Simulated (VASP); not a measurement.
# InAs (F-43m) in VASP: a series of runs, part 2 of 2

VASP 6.6.1. Earlier steps stand in the parts before.

## Step 4: Elastic constants, PBEsol

INCAR

```
SYSTEM = InAs
ALGO     = Normal         ! electronic algorithm
EDIFF    = 1E-8           ! SCF threshold, eV
ENCUT    = 600            ! plane-wave cutoff, eV
GGA      = PS             ! functional
IBRION   = 6              ! ionic algorithm
ISIF     = 3              ! what is computed and relaxed
ISMEAR   = -1             ! smearing method
LASPH    = .True.         ! aspherical terms in the spheres
LCHARG   = .False.        ! write CHGCAR
LREAL    = .False.        ! projectors in reciprocal space
LWAVE    = .False.        ! write WAVECAR
NBANDS   = 16             ! bands
NELM     = 60             ! most SCF steps
NFREE    = 2            
NSW      = 1              ! ionic steps
POTIM    = 0.015          ! step
PREC     = Accurate       ! precision mode
SIGMA    = 0.05           ! smearing width, eV
```

KPOINTS

```
k-points
0
Gamma
  6 6 6
  0 0 0
```

POSCAR

```
InAs
1.0
    0.0000000000      3.0180000000      3.0180000000
    3.0180000000      0.0000000000      3.0180000000
    3.0180000000      3.0180000000      0.0000000000
In As
1 1
Direct
    0.0000000000      0.0000000000      0.0000000000
    0.7500000000      0.7500000000      0.7500000000
```

Potentials or basis: VASP PAW PBE potentials, release 64 (In_d, As).

The run is started by

```console
cat potpaw_PBE.64/In_d/POTCAR potpaw_PBE.64/As/POTCAR > POTCAR
mpirun -np 1 vasp_std > vasp.out
```

OUTCAR:

```text
SYSTEM = InAs
   EDIFF = 1E-8
   ENCUT = 600
   GGA = PS
   IBRION = 6
   ISIF = 3
   ISMEAR = -1
   LASPH = .True.
   LREAL = .False.
   NELM = 60
   NFREE = 2
   NSW = 1
   POTIM = 0.015
   PREC = Accurate

 ion  position               nearest neighbor table
   1  0.000  0.000  0.000-   2 2.61   2 2.61   2 2.61   2 2.61
   2  0.750  0.750  0.750-   1 2.61   1 2.61   1 2.61   1 2.61

  LATTYP: Found a face centered cubic cell.
 ALAT       =     6.0360000000

  Lattice vectors:

 A1 = (   0.0000000000,   3.0180000000,   3.0180000000)
 A2 = (   3.0180000000,   0.0000000000,   3.0180000000)
[... 871 lines left out ...]
          X           Y           Z          XY          YZ          ZX
  --------------------------------------------------------------------------------
  x     0.00000    -0.00000    -0.00000     0.00000    -8.67521     0.00000
  y    -0.00000    -0.00000    -0.00000     0.00000     0.00000    -8.67521
  z    -0.00000    -0.00000     0.00000    -8.67521     0.00000     0.00000

 INTERNAL STRAIN TENSOR FOR ION    2 for displacements in x,y,z  (eV/Angst):
          X           Y           Z          XY          YZ          ZX
  --------------------------------------------------------------------------------
  x     0.00000     0.00000     0.00000     0.00000     8.67068     0.00000
  y     0.00000     0.00000     0.00000     0.00000     0.00000     8.67068
  z     0.00000     0.00000     0.00000     8.67068     0.00000     0.00000

 Eigenvectors and eigenvalues of the dynamical matrix
 ----------------------------------------------------

   1 f  =    6.403120 THz    40.231990 2PiTHz  213.585093 cm-1    26.481165 meV
             X         Y         Z           dx          dy          dz
      0.000000  0.000000  0.000000     0.000000    0.628744    0.000000
      4.527000  4.527000  4.527000     0.000000   -0.777612    0.000000
[... 21 lines left out ...]
   6 f/i=    0.002990 THz     0.018789 2PiTHz    0.099746 cm-1     0.012367 meV
             X         Y         Z           dx          dy          dz
      0.000000  0.000000  0.000000     0.000000    0.000000    0.777612
      4.527000  4.527000  4.527000     0.000000    0.000000    0.628744

--------------------------------------------------------------------------------------------------------

 ELASTIC MODULI CONTR FROM IONIC RELAXATION (kBar)
 Direction    XX          YY          ZZ          XY          YZ          ZX
 --------------------------------------------------------------------------------
 XX          -0.0000      0.0000      0.0000     -0.0000      0.0000     -0.0000
 YY           0.0000     -0.0000     -0.0000     -0.0000     -0.0000     -0.0000
 ZZ           0.0000     -0.0000     -0.0000      0.0000     -0.0000     -0.0000
 XY          -0.0000     -0.0000      0.0000   -288.1533      0.0000      0.0000
 YZ           0.0000     -0.0000     -0.0000      0.0000   -288.1533     -0.0000
 ZX          -0.0000     -0.0000     -0.0000      0.0000     -0.0000   -288.1533
 --------------------------------------------------------------------------------

 TOTAL ELASTIC MODULI (kBar)
 Direction    XX          YY          ZZ          XY          YZ          ZX
 --------------------------------------------------------------------------------
 XX         833.0295    513.5714    513.5714     -0.0000      0.0000     -0.0000
 YY         513.5714    833.0295    513.5714     -0.0000     -0.0000     -0.0000
 ZZ         513.5714    513.5714    833.0295     -0.0000     -0.0000     -0.0000
 XY          -0.0000     -0.0000     -0.0000    331.6202      0.0000      0.0000
 YZ           0.0000     -0.0000     -0.0000      0.0000    331.6202     -0.0000
 ZX          -0.0000     -0.0000     -0.0000      0.0000     -0.0000    331.6202
 --------------------------------------------------------------------------------
```

Wall time 10 min (1 thread of Intel Xeon 6975P-C, shared host); peak memory 0.3 GiB.

What came out:

```
Elastic constants C11, C12, C44                         : 85, 53, 33 GPa
Voigt bulk modulus                                      : 64 GPa
Highest phonon frequency at Γ, LO-TO splitting left out : 214 cm⁻¹
```

Phonon frequencies in cm⁻¹ (negative: imaginary):
| q point | frequencies |
| --- | --- |
| (0.000, 0.000, 0.000) | 0 0 0 214 214 214 |

Elastic tensor in Voigt notation (GPa, in the Cartesian axes of the cell as first typed):
```
85 53 53  0  0  0
53 85 53  0  0  0
53 53 85  0  0  0
 0  0  0 33  0  0
 0  0  0  0 33  0
 0  0  0  0  0 33
```

Clamped-ion elastic tensor (GPa):
```
85 53 53  0  0  0
53 85 53  0  0  0
53 53 85  0  0  0
 0  0  0 62  0  0
 0  0  0  0 62  0
 0  0  0  0  0 62
```

Pressure term: the cell is under a pressure of 1.7 GPa, the mean of the first three numbers on OUTCAR's first "in kB" line. That line isn't among those quoted here. With IBRION = 6, VASP's tables follow a convention in which the nine constants of the upper-left block (C11, C12, …, C33) lack the cell's pressure, while stability, moduli and sound speeds follow from the slopes of stress against strain, which include it. So 1.7 GPa was added to those nine, and the others, such as C44, are unchanged. That makes C11 85 GPa in place of 83, and the Voigt bulk modulus 64 GPa in place of 62. The table in the OUTCAR excerpt is as VASP printed it.

Caveat: the cell is under stress, which shifts elastic constants; the PAW data sets were made with another functional, which shifts forces and pressure a little; spin-orbit coupling is left out, which moves the levels of the heavy elements.

## Step 5: Vibrations by perturbation theory, PBE

INCAR

```
SYSTEM = InAs
ALGO = Normal
EDIFF = 1E-8
ENCUT = 520
GGA = PE
IBRION = 8
ISIF = 2
ISMEAR = -1
LASPH = .True.
LCHARG = .False.
LREAL = .False.
LWAVE = .False.
NBANDS = 16
NELM = 60
NSW = 1
PREC = Accurate
SIGMA = 0.05
```

KPOINTS is that of step 4.

POSCAR is that of step 4.

Potentials or basis: VASP PAW PBE potentials, release 64 (In_d, As).

The run is started by

```console
cat potpaw_PBE.64/In_d/POTCAR potpaw_PBE.64/As/POTCAR > POTCAR
mpirun -np 1 vasp_std > vasp.out
```

OUTCAR:

```text
SYSTEM = InAs
   EDIFF = 1E-8
   ENCUT = 520
   GGA = PE
   IBRION = 8
   ISIF = 2
   ISMEAR = -1
   LASPH = .True.
   LREAL = .False.
   NELM = 60
   NSW = 1
   PREC = Accurate

 ion  position               nearest neighbor table
   1  0.000  0.000  0.000-   2 2.61   2 2.61   2 2.61   2 2.61
   2  0.750  0.750  0.750-   1 2.61   1 2.61   1 2.61   1 2.61

  LATTYP: Found a face centered cubic cell.
 ALAT       =     6.0360000000

  Lattice vectors:

 A1 = (   0.0000000000,   3.0180000000,   3.0180000000)
 A2 = (   3.0180000000,   0.0000000000,   3.0180000000)
 A3 = (   3.0180000000,   3.0180000000,   0.0000000000)

Analysis of symmetry for initial positions (statically):
=====================================================================
 Subroutine PRICEL returns:
 Original cell was already a primitive cell.

 Routine SETGRP: Setting up the symmetry group for a
 face centered cubic supercell.

 Subroutine GETGRP returns: Found 24 space group operations
 (whereof 24 operations were pure point group operations)
 out of a pool of 48 trial point group operations.

The static configuration has the point symmetry T_d .

Analysis of symmetry for dynamics (positions and initial velocities):
=====================================================================
 Subroutine PRICEL returns:
 Original cell was already a primitive cell.

 Routine SETGRP: Setting up the symmetry group for a
 face centered cubic supercell.

 Subroutine GETGRP returns: Found 24 space group operations
 (whereof 24 operations were pure point group operations)
 out of a pool of 48 trial point group operations.

The dynamic configuration has the point symmetry T_d .

 Subroutine INISYM returns: Found 24 space group operations
 (whereof 24 operations are pure point group operations),
 and found     1 'primitive' translations

----------------------------------------------------------------------------------------

                                     Primitive cell

  volume of cell :      54.9778

  direct lattice vectors                    reciprocal lattice vectors
     0.000000000  3.018000000  3.018000000    -0.165672631  0.165672631  0.165672631
     3.018000000  0.000000000  3.018000000     0.165672631 -0.165672631  0.165672631
     3.018000000  3.018000000  0.000000000     0.165672631  0.165672631 -0.165672631

  length of vectors
     4.268096531  4.268096531  4.268096531     0.286953414  0.286953414  0.286953414

  position of ions in fractional coordinates (direct lattice)
     0.000000000  0.000000000  0.000000000
     0.750000000  0.750000000  0.750000000

[... 113 lines left out ...]

  energy without entropy =       -7.64549144  energy(sigma->0) =       -7.64597424

 E-fermi :   4.6070     XC(G=0):  -9.1138

 val. band max:        4.5700426428   @ k =   0.0000   0.0000   0.0000
 cond. band min:       5.5358316744   @ k =   0.5000   0.0000   0.0000
 fundamental gap:      0.9657890316
 Fermi energy:         4.6069704233

 k-point     1 :       0.0000    0.0000    0.0000
  band No.  band energies     occupation
      1      -9.8397      2.00000
      2      -9.8397      2.00000
      3      -9.8397      2.00000
      4      -9.7119      2.00000
      5      -9.7119      2.00000
      6      -7.3267      2.00000
[... 283 lines left out ...]
      5      -9.6982      2.00000
      6      -5.2510      2.00000
[... 8 lines left out ...]
     15      16.2371      0.00000
     16      16.4481      0.00000

------------------------ aborting loop because EDIFF is reached ----------------------------------------

  FORCE on cell =-STRESS in cart. coord.  units (eV):
  Direction    XX          YY          ZZ          XY          YZ          ZX
  --------------------------------------------------------------------------------------
  -------------------------------------------------------------------------------------
  Total        1.5204228      1.5204228      1.5204228      0.0000000      0.0000000      0.0000000
  in kB       44.3085209     44.3085209     44.3085209      0.0000000      0.0000000      0.0000000
  external PRESSURE =      44.3085209 kB  Pullay stress =       0.0000000 kB

 VOLUME and BASIS-vectors are now :
 -----------------------------------------------------------------------------
  energy-cutoff  :      520.00
  volume of cell :       54.98
      direct lattice vectors                 reciprocal lattice vectors
     0.000000000  3.018000000  3.018000000    -0.165672631  0.165672631  0.165672631
     3.018000000  0.000000000  3.018000000     0.165672631 -0.165672631  0.165672631
     3.018000000  3.018000000  0.000000000     0.165672631  0.165672631 -0.165672631

 POSITION                                       TOTAL-FORCE (eV/Angst)
 -----------------------------------------------------------------------------------
      0.00000      0.00000      0.00000         0.000000      0.000000     -0.000000
      4.52700      4.52700      4.52700        -0.000000     -0.000000      0.000000
 -----------------------------------------------------------------------------------
    total drift:                                0.000000      0.000000      0.000000

  FREE ENERGIE OF THE ION-ELECTRON SYSTEM (eV)
  ---------------------------------------------------
  free  energy   TOTEN  =        -7.6464570350 eV

  energy  without entropy=       -7.6454914378  energy(sigma->0) =       -7.64597424

[... ionic steps 2 to 3 ...]

--------------------------------------- Ionic step        4  -------------------------------------------

------------------------ aborting loop because EDIFF is reached ----------------------------------------

[... ionic steps 5 to 6 ...]

--------------------------------------- Ionic step        7  -------------------------------------------

 Free energy of the ion-electron system (eV)
  ---------------------------------------------------
  ---------------------------------------------------
  free energy    TOTEN  =        -0.04552568 eV

  energy without entropy =       -0.04552568

------------------------ aborting loop because EDIFF is reached ----------------------------------------

 INTERNAL STRAIN TENSOR  FOR ION    2  DIRECTION 1   (eV/Angst):
 -----------------------------------------------------------------------------
    -0.01458  0.00000  0.00000
     0.00000  0.00913  9.08475
     0.00000  9.08475  0.00913

 INTERNAL STRAIN TENSOR FOR ION    2 for displacements in x,y,z  (eV/Angst):
          X           Y           Z          XY          YZ          ZX
  --------------------------------------------------------------------------------
  x    -0.00000     0.00000     0.00000     0.00000     9.08475     0.00000
  y     0.00000    -0.00000     0.00000     0.00000     0.00000     9.08475
  z     0.00000     0.00000    -0.00000     9.08475     0.00000     0.00000

 SECOND DERIVATIVES (NOT SYMMETRIZED)
 ------------------------------------
               1X          1Y          1Z          2X          2Y          2Z
  1X    -7.807170    0.000000    0.000000    7.807170    0.000000    0.000000
  1Y     0.000000   -7.807170    0.000000    0.000000    7.807170    0.000000
  1Z     0.000000    0.000000   -7.807170    0.000000    0.000000    7.807170
  2X     7.838421    0.000000    0.000000   -7.838421    0.000000    0.000000
  2Y     0.000000    7.838421    0.000000    0.000000   -7.838421    0.000000
  2Z     0.000000    0.000000    7.838421    0.000000    0.000000   -7.838421

 Eigenvectors and eigenvalues of the dynamical matrix
 ----------------------------------------------------

   1 f  =    6.495183 THz    40.810439 2PiTHz  216.655985 cm-1    26.861906 meV
             X         Y         Z           dx          dy          dz
      0.000000  0.000000  0.000000     0.594822    0.199908   -0.011482
      4.527000  4.527000  4.527000    -0.737834   -0.247971    0.014243
[... 21 lines left out ...]
   6 f/i=    0.006339 THz     0.039830 2PiTHz    0.211452 cm-1     0.026217 meV
             X         Y         Z           dx          dy          dz
      0.000000  0.000000  0.000000     0.657564   -0.175941    0.377818
      4.527000  4.527000  4.527000     0.530110   -0.141839    0.304587

--------------------------------------------------------------------------------------------------------

 ELASTIC MODULI CONTR FROM IONIC RELAXATION (kBar)
 Direction    XX          YY          ZZ          XY          YZ          ZX
 --------------------------------------------------------------------------------
 XX          -0.0000      0.0000      0.0000     -0.0000      0.0000     -0.0000
 YY           0.0000     -0.0000      0.0000     -0.0000     -0.0000      0.0000
 ZZ           0.0000      0.0000     -0.0000      0.0000     -0.0000     -0.0000
 XY          -0.0000     -0.0000      0.0000   -303.7756     -0.0000      0.0000
 YZ           0.0000     -0.0000     -0.0000     -0.0000   -303.7756      0.0000
 ZX          -0.0000      0.0000     -0.0000      0.0000      0.0000   -303.7756
 --------------------------------------------------------------------------------
```

Wall time 2.3 min (1 thread of Intel Xeon 6975P-C, shared host); peak memory 0.27 GiB.

What came out:

| Item | Value |
| --- | --- |
| Highest phonon frequency at Γ, LO-TO splitting left out | 217 cm⁻¹ |

Phonon frequencies in cm⁻¹ (negative: imaginary):
| q point | frequencies |
| --- | --- |
| (0.000, 0.000, 0.000) | 0 0 0 217 217 217 |

Caveat: the cell wasn't relaxed at this level first, which shifts response properties; spin-orbit coupling is left out, which moves the levels of the heavy elements.

## Step 6: Elastic constants, PBE

INCAR

```
SYSTEM = InAs
  PREC = Accurate
  ENCUT = 600
  EDIFF = 1E-8
  ISMEAR = -1
  SIGMA = 0.05
  LREAL = .FALSE.
  LASPH = .TRUE.
  NELM = 60
  ALGO = Normal
  ISIF = 3
  LWAVE = .FALSE.
  LCHARG = .FALSE.
  GGA = PE
  IBRION = 6
  NFREE = 2
  POTIM = 0.015
  NSW = 1
```

KPOINTS

```
Automatic mesh
0
G
  6 6 6
  0 0 0
```

POSCAR is that of step 5.

Potentials or basis: VASP PAW PBE potentials, release 64 (In_d, As).

The run is started by

```console
cat potpaw_PBE.64/In_d/POTCAR potpaw_PBE.64/As/POTCAR > POTCAR
mpirun -np 1 vasp_std > vasp.out
```

It took 12 min on 1 thread of Intel Xeon 6975P-C, shared host; peak memory 0.29 GiB.

It converged, with:

- Elastic constants C11, C12, C44: 89, 59, 32 GPa
- Voigt bulk modulus: 69 GPa
- Highest phonon frequency at Γ, LO-TO splitting left out: 217 cm⁻¹

Phonon frequencies in cm⁻¹ (negative: imaginary):
```
              q point        frequencies
(0.000, 0.000, 0.000)  0 0 0 217 217 217
```

Elastic tensor in Voigt notation (GPa, in the Cartesian axes of the cell as first typed):
```
89 59 59  0  0  0
59 89 59  0  0  0
59 59 89  0  0  0
 0  0  0 32  0  0
 0  0  0  0 32  0
 0  0  0  0  0 32
```

Clamped-ion elastic tensor (GPa):
```
89 59 59  0  0  0
59 89 59  0  0  0
59 59 89  0  0  0
 0  0  0 64  0  0
 0  0  0  0 64  0
 0  0  0  0  0 64
```

Pressure term: here the cell is under a pressure of 4.5 GPa, so 4.5 GPa was added to the nine constants of the upper-left block (C11, C12, …, C33). That makes C11 89 GPa in place of 84, and the Voigt bulk modulus 69 GPa in place of 64.

Caveat: the cell is under stress, which shifts elastic constants; spin-orbit coupling is left out, which moves the levels of the heavy elements.
